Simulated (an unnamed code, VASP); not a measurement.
## One calculation of Zr, two programs

```xyz
1
Lattice="2.7934 0.0000 0.0000 0.0000 2.7934 0.0000 0.0000 0.0000 2.7934" Properties=species:S:1:pos:R:3 pbc="T T T"
Zr    0.0000    0.0000    0.0000
```

Alike in both runs: task single point; functional LDA; k mesh 13 × 13 × 13; occupations fermi-dirac, width 0.1 eV; no spin polarisation.

|  | VASP | unnamed code |
| --- | --- | --- |
| version | VASP 6.6.1 | unnamed code |
| potentials or method | VASP PAW LDA potentials, release 64 (Zr_sv), cutoff 520 eV | plane waves (420 eV) with PAW, scalar-relativistic |
| valence electrons in the cell | 12 | 12 |

|  | VASP | unnamed code | unnamed code less VASP |
| --- | --- | --- | --- |
| pressure (GPa) | 4.3 | 4.2 | -0.13 |

LDA's correlation is that of Perdew and Zunger in VASP and of Perdew and Wang (1992) in the unnamed code.

How long it took:

- unnamed code: 0.69 s of wall time on 2 threads of an Arm Neoverse V1.

Each run was timed once on a host shared with other jobs, which can slow it. A time includes anything else that the run computed. The unnamed code was a development build.
